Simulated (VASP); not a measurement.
Runs of VASP 6.6.1 on SiO2. The structure is that of space group P4_2/mnm (No. 136), or close to it. The cells are those of the table. 

```tsv
task	level	potentials or basis	cell	cutoff (eV)	gap on the mesh (eV)	pressure (GPa)	largest force (eV/Å)
electric field gradients	r2SCAN	VASP PAW PBE potentials, release 64 (Si, O)	a = 4.167, b = 4.167, c = 2.664 Å, 6 atoms	580	6.66	3.1	0.06
relaxation of the atoms	PBE	VASP PAW PBE potentials, release 64 (Si, O)	atoms relaxed from a = 4.167, b = 4.167, c = 2.718 Å, 6 atoms	520	5.26	5.3	-
relaxation of the atoms	PBE	VASP PAW PBE potentials, release 64 (Si, O)	atoms relaxed from a = 4.248, b = 4.248, c = 2.717 Å, 6 atoms	520	(b)	-4.6	-
electric field gradients	LDA	VASP PAW LDA potentials, release 64 (Si, O)	a = 4.167, b = 4.167, c = 2.664 Å, 6 atoms	520	(c)	(a)	0.08
electric field gradients	PBEsol	VASP PAW PBE potentials, release 64 (Si, O)	a = 4.167, b = 4.167, c = 2.664 Å, 6 atoms	520	5.66	6.4	0.01
```

Alike in all rows: no spin polarisation; k mesh 7 × 7 × 11; smearing fermi-dirac 0.02 eV.

Task: Estimate the missing entries.

Result: (a) -1.3; (b) 4.74; (c) 5.69.

Caveats: the cell stands under pressure (at least some runs); the PAW data sets were made with another functional, which shifts forces and pressure a little (at least some runs); the relaxation stopped at its first step, so nothing moved (at least some runs).

A k mesh can miss the band edges.

Timing: 5 timed runs behind this (inputs of 6 atoms) took 37 s to 8.6 min of wall time each (median 81 s), on one MPI rank of Intel Xeon (Emerald Rapids) or Intel Xeon 8481C. Launch command: `mpirun -np 1 vasp_std > vasp.out`. The hosts were shared with other jobs.
